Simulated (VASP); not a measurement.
# GaN (Fm-3m) in VASP: notebook, part 2 of 2

VASP 6.6.1. Earlier steps stand in the parts before.

## 3. Single point, LDA

INCAR reads:

```
PREC = Accurate
ENCUT = 600
EDIFF = 1E-6
ISMEAR = 0
SIGMA = 0.01
LREAL = F
LASPH = T
NELM = 120
ALGO = Normal
ISIF = 2
LWAVE = F
LCHARG = F
GGA = CA
NBANDS = 16
GGA_COMPAT = F
```

KPOINTS reads:

```
regular mesh
0
Gamma
  6 6 6
```

POSCAR reads:

```
GaN
1.0
    0.0000000000      2.1085153689      2.1085153689
    2.1085153689      0.0000000000      2.1085153689
    2.1085153689      2.1085153689      0.0000000000
Ga N
1 1
Direct
    0.5000000000      0.5000000000      0.5000000000
    0.0000000000      0.0000000000      0.0000000000
```

Potentials or basis: VASP PAW LDA potentials, release 64 (Ga_d, N).

The run is started by

```console
> cat potpaw_LDA.64/Ga_d/POTCAR potpaw_LDA.64/N/POTCAR > POTCAR
> mpirun -np 1 vasp_std > vasp.out
```

OUTCAR:

```text
PREC = Accurate
   ENCUT = 600
   EDIFF = 1E-6
   ISMEAR = 0
   LREAL = F
   LASPH = T
   NELM = 120
   ISIF = 2
   GGA = CA

 ion  position               nearest neighbor table
   1  0.500  0.500  0.500-   2 2.11   2 2.11   2 2.11   2 2.11   2 2.11   2 2.11
   2  0.000  0.000  0.000-   1 2.11   1 2.11   1 2.11   1 2.11   1 2.11   1 2.11

  LATTYP: Found a face centered cubic cell.
 ALAT       =     4.2170307378

  Lattice vectors:

 A1 = (   0.0000000000,   2.1085153689,   2.1085153689)
 A2 = (   2.1085153689,   0.0000000000,   2.1085153689)
 A3 = (   2.1085153689,   2.1085153689,   0.0000000000)

Analysis of symmetry for initial positions (statically):
=====================================================================
 Subroutine PRICEL returns:
 Original cell was already a primitive cell.

 Routine SETGRP: Setting up the symmetry group for a
 face centered cubic supercell.

 Subroutine GETGRP returns: Found 48 space group operations
 (whereof 48 operations were pure point group operations)
 out of a pool of 48 trial point group operations.

The static configuration has the point symmetry O_h .

Analysis of symmetry for dynamics (positions and initial velocities):
=====================================================================
 Subroutine PRICEL returns:
 Original cell was already a primitive cell.

 Routine SETGRP: Setting up the symmetry group for a
 face centered cubic supercell.

 Subroutine GETGRP returns: Found 48 space group operations
 (whereof 48 operations were pure point group operations)
 out of a pool of 48 trial point group operations.

The dynamic configuration has the point symmetry O_h .

 Subroutine INISYM returns: Found 48 space group operations
 (whereof 48 operations are pure point group operations),
 and found     1 'primitive' translations

----------------------------------------------------------------------------------------

                                     Primitive cell

  volume of cell :      18.7482

  direct lattice vectors                    reciprocal lattice vectors
     0.000000000  2.108515369  2.108515369    -0.237133676  0.237133676  0.237133676
     2.108515369  0.000000000  2.108515369     0.237133676 -0.237133676  0.237133676
     2.108515369  2.108515369  0.000000000     0.237133676  0.237133676 -0.237133676

  length of vectors
     2.981891031  2.981891031  2.981891031     0.410727575  0.410727575  0.410727575

  position of ions in fractional coordinates (direct lattice)
     0.500000000  0.500000000  0.500000000
     0.000000000  0.000000000  0.000000000

  ion indices of the primitive-cell ions
   primitive index   ion index
                 1           1
                 2           2

----------------------------------------------------------------------------------------

 KPOINTS: regular mesh

Automatic generation of k-mesh.
 Grid dimensions read from file:
 generate k-points for:    6    6    6

 Generating k-lattice:

  Cartesian coordinates                     Fractional coordinates (reciprocal lattice)
    -0.039522279  0.039522279  0.039522279     0.166666667  0.000000000  0.000000000
     0.039522279 -0.039522279  0.039522279     0.000000000  0.166666667  0.000000000
     0.039522279  0.039522279 -0.039522279     0.000000000  0.000000000  0.166666667

  Length of vectors
     0.068454596  0.068454596  0.068454596

  Shift w.r.t. Gamma in fractional coordinates (k-lattice)
     0.000000000  0.000000000  0.000000000

 Subroutine IBZKPT returns following result:
 ===========================================

 Found     16 irreducible k-points:

 Following reciprocal coordinates:
            Coordinates               Weight
  0.000000  0.000000  0.000000      1.000000
  0.166667  0.000000  0.000000      8.000000
  0.333333  0.000000  0.000000      8.000000
  0.500000  0.000000  0.000000      4.000000
  0.166667  0.166667  0.000000      6.000000
  0.333333  0.166667  0.000000     24.000000
[... 8 lines left out ...]
 -0.333333  0.333333  0.166667     24.000000
 -0.333333  0.500000  0.166667     12.000000
   k-points           NKPTS =     16   k-points in BZ     NKDIM =     16   number of bands    NBANDS=     16
   number of dos      NEDOS =    301   number of ions     NIONS =      2
   total plane-waves  NPLWV =  13824
   dimension x,y,z NGX =    24 NGY =   24 NGZ =   24
   dimension x,y,z NGXF=    48 NGYF=   48 NGZF=   48
   ions per type =               1   1
   NGX,Y,Z   is equivalent  to a cutoff of  13.38, 13.38, 13.38 a.u.
   NGXF,Y,Z  is equivalent  to a cutoff of  26.76, 26.76, 26.76 a.u.
 SYSTEM =  unknown system
   PREC   = accura    normal or accurate (medium, high low for compatibility)
   ISTART =      0    job   : 0-new  1-cont  2-samecut
   ICHARG =      2    charge: 1-file 2-atom 10-const
   ISPIN  =      1    spin polarized calculation?
   LNONCOLLINEAR =      F non collinear calculations
   LSORBIT =      F    spin-orbit coupling
   LASPH  =      T    aspherical Exc in radial PAW
   ENCUT  =  600.0 eV  44.10 Ry    6.64 a.u.   5.96  5.96  5.96*2*pi/ulx,y,z
   NELM   =    120;   NELMIN=  2; NELMDL= -5     # of ELM steps
   EDIFF  = 0.1E-05   stopping-criterion for ELM
   LREAL  =      F    real-space projection
   EDIFFG = 0.1E-04   stopping-criterion for IOM
   NSW    =      0    number of steps for IOM
   IBRION =     -1    ionic relax: 0-MD 1-quasi-New 2-CG
   NFREE  =      0    steps in history (QN), initial steepest desc. (CG)
   ISIF   =      2    stress and relaxation
   ISYM   =      2    0-nonsym 1-usesym 2-fastsym
   POTIM  = 0.5000    time-step for ionic-motion
   TEBEG  =    0.0;   TEEND  =   0.0 temperature during run
   PSTRESS=    0.0 pullay stress
   NELECT =      18.0000    total number of electrons
   NUPDOWN=      -1.0000    fix difference up-down
   EMIN   =  10.00;   EMAX   =-10.00  energy-range for DOS
   EFERMI =   0.00;   METHOD = LEGACY
   ISMEAR =     0;   SIGMA  =   0.01  broadening in eV -4-tet -1-fermi 0-gaus
   EFERMI_NEDOS =   21; number of points for ismear=-14 and -15
   IALGO  =     38    algorithm
   IMIX   =      4    mixing-type and parameters
     AMIX     =   0.40;   BMIX     =  1.00
     AMIX_MAG =   1.60;   BMIX_MAG =  1.00
  volume/ion in A,a.u.               =       9.37        63.26
  Fermi-wavevector in a.u.,A,eV,Ry     =   1.615024  3.051952 35.488097  2.608302
  Thomas-Fermi vector in A             =   2.709838
   LORBIT       =      0    0 simple, 1 ext, 2 COOP (PROOUT), +10 PAW based schemes
   GGA     = CA    functional components
   LHFCALC =     F    Hartree Fock is set to
   AEXX    =    0.0000 exact exchange contribution
   IVDW    =     0    specifies the selected vdW correction
   LEPSILON=     F    determine dielectric tensor
   LRPA    =     F    only Hartree local field effects (RPA)
 non-spin polarized calculation
 Gauss-broadening in eV      SIGMA  =   0.01
  energy-cutoff  :      600.00
  volume of cell :       18.75
 maximum number of plane-waves:       636
   NGX = 11   NGY = 11   NGZ = 11

 number of electron      18.0000008 magnetization

 Free energy of the ion-electron system (eV)
  ---------------------------------------------------
  ext. energy  EPLUGINS =         0.00000000
  ---------------------------------------------------
  free energy    TOTEN  =       -13.06450458 eV

  energy without entropy =      -13.06450458  energy(sigma->0) =      -13.06450458

 E-fermi :   7.9046     XC(G=0): -13.5174

 val. band max:        7.7844045978   @ k =  -0.1667   0.1667   0.0000
 cond. band min:       8.2216809644   @ k =   0.5000   0.5000   0.0000
 fundamental gap:      0.4372763665
 Fermi energy:         7.9045923176

 k-point     1 :       0.0000    0.0000    0.0000
  band No.  band energies     occupation
      1      -9.4968      2.00000
      2      -6.3375      2.00000
      3      -6.3375      2.00000
      4      -6.3375      2.00000
      5      -6.2380      2.00000
      6      -6.2380      2.00000
[... 8 lines left out ...]
     15      23.3854      0.00000
     16      23.3854      0.00000
[... 267 lines left out ...]
 k-point    16 :      -0.3333    0.5000    0.1667
  band No.  band energies     occupation
      1      -7.7509      2.00000
      2      -6.4382      2.00000
      3      -6.2556      2.00000
      4      -6.2043      2.00000
      5      -6.0471      2.00000
      6      -3.2383      2.00000
[... 8 lines left out ...]
     15      29.4976      0.00000
     16      35.5730      0.00000

------------------------ aborting loop because EDIFF is reached ----------------------------------------

  FORCE on cell =-STRESS in cart. coord.  units (eV):
  Direction    XX          YY          ZZ          XY          YZ          ZX
  --------------------------------------------------------------------------------------
  -------------------------------------------------------------------------------------
  Total       -0.5941195     -0.5941195     -0.5941195     -0.0000000     -0.0000000     -0.0000000
  in kB      -50.7719763    -50.7719763    -50.7719763     -0.0000000     -0.0000000     -0.0000000
  external PRESSURE =     -50.7719763 kB  Pullay stress =       0.0000000 kB

 VOLUME and BASIS-vectors are now :
 -----------------------------------------------------------------------------
  energy-cutoff  :      600.00
  volume of cell :       18.75
      direct lattice vectors                 reciprocal lattice vectors
     0.000000000  2.108515369  2.108515369    -0.237133676  0.237133676  0.237133676
     2.108515369  0.000000000  2.108515369     0.237133676 -0.237133676  0.237133676
     2.108515369  2.108515369  0.000000000     0.237133676  0.237133676 -0.237133676

 POSITION                                       TOTAL-FORCE (eV/Angst)
 -----------------------------------------------------------------------------------
      2.10852      2.10852      2.10852        -0.000000      0.000000      0.000000
      0.00000      0.00000      0.00000         0.000000     -0.000000      0.000000
 -----------------------------------------------------------------------------------
    total drift:                                0.000000     -0.000000      0.000000

  FREE ENERGIE OF THE ION-ELECTRON SYSTEM (eV)
  ---------------------------------------------------
  free  energy   TOTEN  =       -13.0645045809 eV

  energy  without entropy=      -13.0645045809  energy(sigma->0) =      -13.06450458
```

OSZICAR:

```text
N       E                     dE             d eps       ncg     rms          rms(c)
DAV:   1     0.786028307894E+02    0.78603E+02   -0.10021E+04   560   0.243E+03
DAV:   2    -0.102537711239E+02   -0.88857E+02   -0.83294E+02   576   0.342E+02
DAV:   3    -0.148546839722E+02   -0.46009E+01   -0.45809E+01   552   0.629E+01
DAV:   4    -0.148981767854E+02   -0.43493E-01   -0.43485E-01   656   0.621E+00
DAV:   5    -0.148986044380E+02   -0.42765E-03   -0.42765E-03   608   0.590E-01    0.716E+00
DAV:   6    -0.131249976551E+02    0.17736E+01   -0.44694E+00   736   0.407E+01    0.237E+00
DAV:   7    -0.130909637765E+02    0.34034E-01   -0.16125E-01   600   0.469E+00    0.148E+00
DAV:   8    -0.130658865816E+02    0.25077E-01   -0.39708E-02   592   0.203E+00    0.471E-01
DAV:   9    -0.130645592875E+02    0.13273E-02   -0.46108E-03   568   0.139E+00    0.115E-01
DAV:  10    -0.130645101990E+02    0.49089E-04   -0.44526E-04   656   0.215E-01    0.225E-02
DAV:  11    -0.130645044308E+02    0.57681E-05   -0.21574E-05   616   0.491E-02    0.397E-03
DAV:  12    -0.130645045809E+02   -0.15002E-06   -0.15289E-06   536   0.173E-02
   1 F= -.13064505E+02 E0= -.13064505E+02  d E =-.578006E-66
```

stdout:

```text
POSCAR found type information on POSCAR GaN
 POSCAR found :  2 types and       2 ions
 scaLAPACK will be used
 LDA part: xc-table for (Slater(with rela. corr.)+CA(PZ))
 , standard interpolation
 POSCAR, INCAR and KPOINTS ok, starting setup
 FFT: planning ... GRIDC
 FFT: planning ... GRID_SOFT
 FFT: planning ... GRID
 WAVECAR not read
 entering main loop
```

Wall time 2.2 s (1 thread of Intel Xeon 6975P-C (Granite Rapids), shared host); peak memory 0.12 GiB.

What came out:

- Free energy: -13.0645 eV
- Pressure: -5.1 GPa
- Band gap on the k mesh: 0.44 eV, indirect (least direct gap 2.91 eV)

Levels at points of the mesh, in eV from the valence-band top:
```
           k point  band 5  band 6  band 7  band 8  band 9  band 10  band 11  band 12  band 13  band 14
(0.00, 0.00, 0.00)  -14.02  -14.02   -0.54   -0.54   -0.54     2.37    14.67    14.67    14.67    15.60
(0.50, 0.00, 0.00)  -13.89  -13.89   -8.40   -0.18   -0.18     4.68     8.91     8.91     9.31    16.27
(0.50, 0.50, 0.00)  -13.83  -10.86   -7.25   -3.11   -3.11     0.44     7.75    11.83    14.34    14.34
```

Caveat: the k points lie up to 0.43 Å⁻¹ apart. A k mesh can miss the band edges.
